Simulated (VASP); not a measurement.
Write the native input for VASP 6.6.1 that does the following.

| Item | Value |
| --- | --- |
| Task | single point |
| Functional | PBE |
| Potentials or basis | VASP PAW PBE potentials, release 64 (Mg, Zr_sv, H) |
| Cutoff | 520 eV |
| k mesh | 10 × 10 × 8 |
| Occupations | gaussian, width 0.1 eV |
| Spin | no spin polarisation |
| Dipole correction | no |
| Further INCAR settings | ALGO = Normal; EDIFF = 1e-06; NBANDS = 18 |

The structure of MgZrH5 lies in POSCAR:

```
MgZrH5
1.0
    3.5138800343      0.0000000000      0.0000000000
    0.0000000000      3.5138800343      0.0000000000
    0.0000000000      0.0000000000      4.4075079777
Mg Zr H
1 1 5
Direct
    0.5000000000      0.5000000000      0.0000000000
    0.0000000000      0.0000000000      0.5000000000
    0.0000000000      0.5000000000      0.2646807793
    0.0000000000      0.5000000000      0.7353192207
    0.5000000000      0.0000000000      0.2646807793
    0.5000000000      0.0000000000      0.7353192207
    0.0000000000      0.0000000000      0.0000000000
```

The input as run:

INCAR

```
SYSTEM = MgZrH5
PREC     = Accurate       ! precision mode
ENCUT    = 520            ! plane-wave cutoff, eV
EDIFF    = 1E-6           ! SCF threshold, eV
ISMEAR   = 0              ! smearing method
SIGMA    = 0.1            ! smearing width, eV
LREAL    = .False.        ! projectors in reciprocal space
LASPH    = .True.         ! aspherical terms in the spheres
NELM     = 60             ! most SCF steps
ALGO     = Normal         ! electronic algorithm
ISIF     = 2              ! what is computed and relaxed
LWAVE    = .False.        ! write WAVECAR
LCHARG   = .True.         ! write CHGCAR
GGA      = PE             ! functional
LELF     = .True.         ! ELF
LVHAR    = .True.       
NBANDS   = 18             ! bands
```

KPOINTS

```
regular mesh
0
Gamma
  10 10 8
  0 0 0
```

Potentials or basis: VASP PAW PBE potentials, release 64 (Mg, Zr_sv, H).

Command:

```bash
$ cat potpaw_PBE.64/Mg/POTCAR potpaw_PBE.64/Zr_sv/POTCAR potpaw_PBE.64/H/POTCAR > POTCAR
$ mpirun -np 1 vasp_std > vasp.out
```

It gave:

* Pressure: -0.3 GPa
* Largest force: 0.009 eV/Å
* Band gap on the k mesh: zero (an odd number of electrons rules out a gap without spin polarisation)

Caveat: an odd number of electrons without spin polarisation forces a metal; a magnetic or distorted state may lie lower.

Run time: 3.5 min on 1 thread of Intel Xeon 8259CL (shared host), peak memory 0.22 GiB.
